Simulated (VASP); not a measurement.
Wanted: the native input for a VASP 6.6.1 run.

| Item | Value |
| --- | --- |
| Task | single point |
| Functional | PBE |
| Potentials or basis | VASP PAW PBE potentials, release 64 (Lu, Al, N) |
| Cutoff | 600 eV |
| k mesh | 6 × 6 × 4 |
| Occupations | gaussian, width 0.2 eV |
| Spin | no spin polarisation |
| Dipole correction | no |
| Further INCAR settings | ALGO = Normal; EDIFF = 1e-06; NBANDS = 59 |

The structure of Lu3AlN4 lies in POSCAR:

```
Lu3AlN4
1.0
    3.3101445919      0.0000000000      0.0000000000
    0.0000000000      3.3101445919      0.0000000000
    0.0000000000      0.0000000000      9.1673207341
Lu Al N
3 1 4
Direct
    0.5000000000      0.5000000000      0.2368428195
    0.5000000000      0.5000000000      0.7631571805
    0.0000000000      0.0000000000      0.5000000000
    0.0000000000      0.0000000000      0.0000000000
    0.0000000000      0.0000000000      0.7696489676
    0.0000000000      0.0000000000      0.2303510324
    0.5000000000      0.5000000000      0.0000000000
    0.5000000000      0.5000000000      0.5000000000
```

The input as run:

INCAR

```
SYSTEM = Lu3AlN4
PREC = Accurate ; ENCUT = 600
EDIFF = 1E-6 ; ISMEAR = 0
SIGMA = 0.2 ; LREAL = .FALSE.
LASPH = .TRUE. ; NELM = 120
ALGO = Normal ; ISIF = 2
LWAVE = .FALSE. ; LCHARG = .FALSE.
GGA = PE ; NBANDS = 59
GGA_COMPAT = .FALSE.
```

KPOINTS

```
regular mesh
0
G
  6 6 4
  0 0 0
```

Potentials or basis: VASP PAW PBE potentials, release 64 (Lu, Al, N).

The run is started by

```console
$ cat potpaw_PBE.64/Lu/POTCAR potpaw_PBE.64/Al/POTCAR potpaw_PBE.64/N/POTCAR > POTCAR
$ mpirun -np 1 vasp_std > vasp.out
```

It gave:

```json
{
  "Pressure": "0.9 GPa",
  "Largest force": "0.070 eV/Å",
  "Band gap on the k mesh": "0.09 eV"
}
```

Caveat: semilocal functionals underestimate gaps, and a narrow one can read as zero; spin-orbit coupling is left out, which moves the levels of the heavy elements.

Run time: 6.3 min on 1 thread of Oxide Virtual Turin-like Processor, with other jobs on the host, peak memory 0.33 GiB.
